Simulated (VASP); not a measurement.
Input of a VASP 6.6.1 run:

File INCAR:

```
SYSTEM = Al
PREC = Accurate
ENCUT = 500
EDIFF = 1E-6
ISMEAR = 0
SIGMA = 0.15
LREAL = .FALSE.
LASPH = .TRUE.
NELM = 120
ALGO = Normal
ISIF = 2
LWAVE = .FALSE.
LCHARG = .FALSE.
GGA = PS
NBANDS = 8
GGA_COMPAT = .FALSE.
```

KPOINTS

```
Automatic mesh
0
G
  20 20 20
  0 0 0
```

The input POSCAR:

```
Al
1.0
    0.0000000000      1.9430208000      2.1049392000
    1.9430208000      0.0000000000      2.1049392000
    1.9430208000      1.9430208000      0.0000000000
Al
1
Direct
    0.0000000000      0.0000000000      0.0000000000
```

Potentials or basis: VASP PAW PBE potentials, release 64 (Al).

Run with:

```bash
$ cat potpaw_PBE.64/Al/POTCAR > POTCAR
$ mpirun -np 1 vasp_std > vasp.out
```

Predict the pressure.

2.1 GPa.

Predict the band gap on the k mesh.

zero (an odd number of electrons rules out a gap without spin polarisation).

Stress tensor (GPa, compression positive):
```
 4.09  0.00  0.00
 0.00  4.09  0.00
 0.00  0.00 -1.91
```

Caveat: the cell differs from its parent crystal (strain -0.040 along x and y, +0.040 along z); the stress differs along the axes, from -2 to 4 GPa; the PAW data sets were made with another functional, which shifts forces and pressure a little.

The PBEsol single point behind this needed 42 s (wall time) on one MPI rank of Intel Xeon (Emerald Rapids). The host was shared, so the time is rough.
